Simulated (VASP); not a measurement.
# SnO2 (P4_2/mnm) in VASP: single point with PBE

Aim: the single point of SnO2 with PBE.

All numbers are computed with VASP 6.6.1; they aren't measurements. Logs are shortened: lines on timing, memory, paths and dates and some standing lists are left out, and cuts for length are marked.

**1. The cell of the first run**

It takes space group P4_2/mnm (No. 136, tetragonal). The conventional cell has a = 4.760 Å, b = 4.760 Å, c = 3.200 Å, α = 90.00°, β = 90.00°, γ = 90.00°. Sn (site symmetry mmm) has 6 O at 2.06 to 2.07 Å within 2.7 Å. O (site symmetry m2m) has 3 Sn at 2.06 to 2.07 Å and 1 O at 2.61 Å within 2.7 Å.

**2. Single point, PBE, non-collinear spin, zero start, spin-orbit coupling**

INCAR reads:

```
PREC = Accurate
ENCUT = 520
EDIFF = 1E-7
ISMEAR = -1
SIGMA = 0.02
LREAL = F
LASPH = T
NELM = 150
ALGO = Normal
ISIF = 2
LWAVE = F
LCHARG = F
MAGMOM = 0 0 0 0 0 0 0 0 0 0 0 0 0 0 0 0 0 0
LORBIT = 11
LSORBIT = T
GGA_COMPAT = F
LORBMOM = T
GGA = PE
NBANDS = 68
```

KPOINTS reads:

```
Automatic mesh
0
Gamma
  6 6 8
```

POSCAR reads:

```
SnO2
1.0
    4.7604949007      0.0000000000      0.0000000000
    0.0000000000      4.7604949007      0.0000000000
    0.0000000000      0.0000000000      3.2001628118
Sn O
2 4
Direct
    0.0000000000      0.0000000000      0.0000000000
    0.5000000000      0.5000000000      0.5000000000
    0.3058809150      0.3058809150      0.0000000000
    0.1941190850      0.8058809150      0.5000000000
    0.6941190850      0.6941190850      0.0000000000
    0.8058809150      0.1941190850      0.5000000000
```

Potentials or basis: VASP PAW PBE potentials, release 64 (Sn_d, O).

Run with:

```
cat potpaw_PBE.64/Sn_d/POTCAR potpaw_PBE.64/O/POTCAR > POTCAR
mpirun -np 1 vasp_ncl > vasp.out
```

OUTCAR:

```text
PREC = Accurate
   ENCUT = 520
   EDIFF = 1E-7
   ISMEAR = -1
   LREAL = F
   LASPH = T
   NELM = 150
   ISIF = 2
   LORBIT = 11
   LSORBIT = T
   GGA = PE

 ion  position               nearest neighbor table
   1  0.000  0.000  0.000-   3 2.06   5 2.06   4 2.07   6 2.07   4 2.07   6 2.07   2 3.73   2 3.73
                             2 3.73   2 3.73   2 3.73   2 3.73   2 3.73   2 3.73
   2  0.500  0.500  0.500-   4 2.06   6 2.06   5 2.07   3 2.07   3 2.07   5 2.07   1 3.73   1 3.73
                             1 3.73   1 3.73   1 3.73   1 3.73   1 3.73   1 3.73
   3  0.306  0.306  0.000-   1 2.06   2 2.07   2 2.07
   4  0.194  0.806  0.500-   2 2.06   1 2.07   1 2.07
   5  0.694  0.694  0.000-   1 2.06   2 2.07   2 2.07
   6  0.806  0.194  0.500-   2 2.06   1 2.07   1 2.07

  LATTYP: Found a simple tetragonal cell.
 ALAT       =     4.7604949007
 C/A-ratio  =     0.6722332191

  Lattice vectors:

 A1 = (   4.7604949007,   0.0000000000,   0.0000000000)
 A2 = (   0.0000000000,   4.7604949007,   0.0000000000)
 A3 = (   0.0000000000,   0.0000000000,   3.2001628118)

Analysis of symmetry for initial positions (statically):
=====================================================================
 Subroutine PRICEL returns:
 Original cell was already a primitive cell.

 Routine SETGRP: Setting up the symmetry group for a
 simple tetragonal supercell.

 Subroutine GETGRP returns: Found 16 space group operations
 (whereof  8 operations were pure point group operations)
 out of a pool of 16 trial point group operations.

The static configuration has the point symmetry D_2h.
 The point group associated with its full space group is D_4h.

Analysis of symmetry for dynamics (positions and initial velocities):
=====================================================================
 Subroutine PRICEL returns:
 Original cell was already a primitive cell.

 Routine SETGRP: Setting up the symmetry group for a
 simple tetragonal supercell.

 Subroutine GETGRP returns: Found 16 space group operations
 (whereof  8 operations were pure point group operations)
 out of a pool of 16 trial point group operations.

The dynamic configuration has the point symmetry D_2h.
 The point group associated with its full space group is D_4h.

Analysis of structural, dynamic, and magnetic symmetry:
=====================================================================
 Subroutine PRICEL returns:
 Original cell was already a primitive cell.

 Routine SETGRP: Setting up the symmetry group for a
 simple tetragonal supercell.

[... 1824 lines left out ...]
 ----------------------------------------
  1         0.000   0.000   0.000
  2         0.000   0.000   0.000
  3         0.000   0.000   0.000
  4         0.000   0.000   0.000
  5         0.000   0.000   0.000
  6         0.000   0.000   0.000
 ----------------------------------------
            0.000   0.000   0.000

 orbital moment (y)

 # of ion     p       d       tot
 ----------------------------------------
  1         0.000   0.000   0.000
  2         0.000   0.000   0.000
  3         0.000   0.000   0.000
  4         0.000   0.000   0.000
  5         0.000   0.000   0.000
  6         0.000   0.000   0.000
 ----------------------------------------
            0.000   0.000   0.000

 orbital moment (z)

 # of ion     p       d       tot
 ----------------------------------------
  1        -0.000  -0.000  -0.000
  2         0.000  -0.000  -0.000
  3        -0.000   0.000  -0.000
  4         0.000   0.000   0.000
  5         0.000   0.000   0.000
  6         0.000   0.000   0.000
 ----------------------------------------
           -0.000  -0.000  -0.000

 Spin-Orbit-Coupling matrix elements

 Ion:    1  E_soc:     -0.0733038
 l=   1
     0.0000000    -0.0065489    -0.0064678
    -0.0065489     0.0000000    -0.0065489
    -0.0064678    -0.0065489     0.0000000
 l=   2
     0.0000000    -0.0011151     0.0000000    -0.0011151    -0.0045767
    -0.0011151     0.0000000    -0.0034200    -0.0011299    -0.0011548
     0.0000000    -0.0034200     0.0000000    -0.0034200     0.0000000
    -0.0011151    -0.0011299    -0.0034200     0.0000000    -0.0011548
    -0.0045767    -0.0011548     0.0000000    -0.0011548     0.0000000
 l=   3
     0.0000000     0.0000000     0.0000000     0.0000000     0.0000000     0.0000000     0.0000000
     0.0000000     0.0000000     0.0000000     0.0000000     0.0000000     0.0000000     0.0000000
     0.0000000     0.0000000     0.0000000     0.0000000     0.0000000     0.0000000     0.0000000
     0.0000000     0.0000000     0.0000000     0.0000000     0.0000000     0.0000000     0.0000000
[... 89 lines left out ...]
 l=   2
     0.0000000     0.0000000     0.0000000     0.0000000     0.0000000
     0.0000000     0.0000000     0.0000000     0.0000000     0.0000000
     0.0000000     0.0000000     0.0000000     0.0000000     0.0000000
     0.0000000     0.0000000     0.0000000     0.0000000     0.0000000
     0.0000000     0.0000000     0.0000000     0.0000000     0.0000000
 l=   3
     0.0000000     0.0000000     0.0000000     0.0000000     0.0000000     0.0000000     0.0000000
     0.0000000     0.0000000     0.0000000     0.0000000     0.0000000     0.0000000     0.0000000
     0.0000000     0.0000000     0.0000000     0.0000000     0.0000000     0.0000000     0.0000000
     0.0000000     0.0000000     0.0000000     0.0000000     0.0000000     0.0000000     0.0000000
     0.0000000     0.0000000     0.0000000     0.0000000     0.0000000     0.0000000     0.0000000
     0.0000000     0.0000000     0.0000000     0.0000000     0.0000000     0.0000000     0.0000000
     0.0000000     0.0000000     0.0000000     0.0000000     0.0000000     0.0000000     0.0000000

 total charge

# of ion       s       p       d       tot
------------------------------------------
    1        0.880   1.081  10.372  12.333
    2        0.880   1.081  10.372  12.333
    3        1.561   3.509   0.000   5.070
    4        1.561   3.509   0.000   5.070
    5        1.561   3.509   0.000   5.070
    6        1.561   3.509   0.000   5.070
--------------------------------------------------
tot          8.001  16.199  20.744  44.944

 magnetization (x)

# of ion       s       p       d       tot
------------------------------------------
    1        0.000   0.000   0.000   0.000
    2        0.000   0.000   0.000   0.000
    3        0.000   0.000   0.000   0.000
    4        0.000   0.000   0.000   0.000
    5        0.000   0.000   0.000   0.000
    6        0.000   0.000   0.000   0.000
--------------------------------------------------
tot          0.000   0.000   0.000   0.000

 magnetization (y)

# of ion       s       p       d       tot
------------------------------------------
    1        0.000   0.000   0.000   0.000
    2        0.000   0.000   0.000   0.000
    3        0.000   0.000   0.000   0.000
    4        0.000   0.000   0.000   0.000
    5        0.000   0.000   0.000   0.000
    6        0.000   0.000   0.000   0.000
--------------------------------------------------
tot          0.000   0.000   0.000   0.000

 magnetization (z)

# of ion       s       p       d       tot
------------------------------------------
    1        0.000   0.000  -0.000  -0.000
    2        0.000   0.000  -0.000  -0.000
    3        0.000   0.000   0.000   0.000
    4        0.000   0.000   0.000   0.000
    5        0.000   0.000   0.000   0.000
    6        0.000   0.000   0.000   0.000
--------------------------------------------------
tot          0.000   0.000  -0.000  -0.000
```

stdout:

```text
POSCAR found type information on POSCAR SnO
 POSCAR found :  2 types and       6 ions
 scaLAPACK will be used
 LDA part: xc-table for (Slater+PW92), standard interpolation
 POSCAR, INCAR and KPOINTS ok, starting setup
 FFT: planning ... GRIDC
 FFT: planning ... GRID_SOFT
 FFT: planning ... GRID
 WAVECAR not read
 entering main loop
```

It took 9.5 min on 1 thread of Oxide Virtual Turin-like, shared host; peak memory 0.48 GiB.

Results:

```yaml
Free_energy: -37.3018 eV
Pressure: 8.4 GPa
Largest_force: 0.046 eV/Å
Net_moment: 0.00 μB per cell
Valence_electrons_inside_the_program's_atomic_spheres: Sn 12.33; O 5.07
```

Forces on the atoms (eV/Å):
```
Sn   0.000  0.000  0.000
Sn   0.000  0.000  0.000
O   -0.032 -0.032  0.000
O    0.032 -0.032  0.000
O    0.032  0.032  0.000
O   -0.032  0.032  0.000
```

Stress tensor (GPa, compression positive):
```
7.71 0.00 0.00
0.00 7.71 0.00
0.00 0.00 9.68
```

Moments on the atoms (μB; x, y, z):
```
Sn  0.00 0.00 0.00
Sn  0.00 0.00 0.00
O   0.00 0.00 0.00
O   0.00 0.00 0.00
O   0.00 0.00 0.00
O   0.00 0.00 0.00
```

Caveat: the cell stands under pressure.
